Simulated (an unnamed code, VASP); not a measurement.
One calculation of FeO, two programs

INCAR

```
PREC = Accurate
ENCUT = 600
EDIFF = 1E-7
ISMEAR = -1
SIGMA = 0.05
LREAL = F
LASPH = T
NELM = 150
ALGO = Normal
ISIF = 3
LWAVE = F
LCHARG = F
ISPIN = 2
MAGMOM = 3 0
LORBIT = 11
LMAXMIX = 4
GGA = PS
IBRION = 2
NSW = 80
EDIFFG = -0.01
```

The input KPOINTS:

```
regular mesh
0
Gamma
  11 11 11
```

Contents of POSCAR:

```
FeO
1.0
    0.0000000000      2.1554000000      2.1554000000
    2.1554000000      0.0000000000      2.1554000000
    2.1554000000      2.1554000000      0.0000000000
Fe O
1 1
Direct
    0.0000000000      0.0000000000      0.0000000000
    0.5000000000      0.5000000000      0.5000000000
```

The input input.yaml:

```yaml
crystal:
  lattice:
    - [0.0, 2.1554, 2.1554]
    - [2.1554, 0.0, 2.1554]
    - [2.1554, 2.1554, 0.0]
  atoms:
    - { symbol: Fe, position: [0.0, 0.0, 0.0], spin: 3.0 }
    - { symbol: O, position: [0.5, 0.5, 0.5] }
kpoints:
  mp_grid: { grid: [11, 11, 11] }
scf:
  occupations: { method: fermi_dirac, width: 0.05 }
hamiltonian:
  xc: pbesol
  pseudopotentials: { kind: all_electron, lapw: { basis_error: 0.001 } }
magnetization:
  spin_polarized: true
output:
  forces: true
  stress: true
relax:
  f_tol: 0.01
  max_steps: 60
  cell: {}
```

Alike in both runs: task relaxation of cell and atoms; functional PBEsol; k mesh 11 × 11 × 11; occupations fermi-dirac, width 0.05 eV; collinear spin.

|  | VASP | unnamed code |
| --- | --- | --- |
| version | VASP 6.6.1 | unnamed code |
| potentials or method | VASP PAW PBE potentials, release 64 (Fe, O), cutoff 600 eV | all-electron LAPW, scalar-relativistic |

|  | VASP | unnamed code | unnamed code less VASP |
| --- | --- | --- | --- |
| net moment per atom (μB) | 2.00 | 2.00 | 0.000 |
| size of the moment on the site where the two differ most (μB) | 3.60 | 3.58 | -0.023 |
| relaxed volume (Å³/atom) | 9.58 | 9.57 | -0.014 |
| relaxed length of the cell vector where the two differ most (Å) | 3.004 | 3.002 | -0.0015 |

VASP's potentials were made for PBE, not for PBEsol. Site moments also hang on the region over which each program counts them. The unnamed code ran all-electron here, and VASP with PAW potentials.

Time and hardware:

|  | VASP | unnamed code |
| --- | --- | --- |
| wall time | not given | 40 s |
| run on | 1 core | 2 threads |
| processor | Intel Xeon 8259CL | Arm Neoverse V1 |
| launch command | `mpirun -np 1 vasp_std > vasp.out` | `dft run input.yaml --threads 2 --pin off --max-ram 6144MiB --backend cpu --events-out ev --progress --plain --runs-dir out` |

Each run was timed once on a shared host, so it is rough. The unnamed code's time covers its whole relaxation, of 5 steps. The unnamed code was a development build.
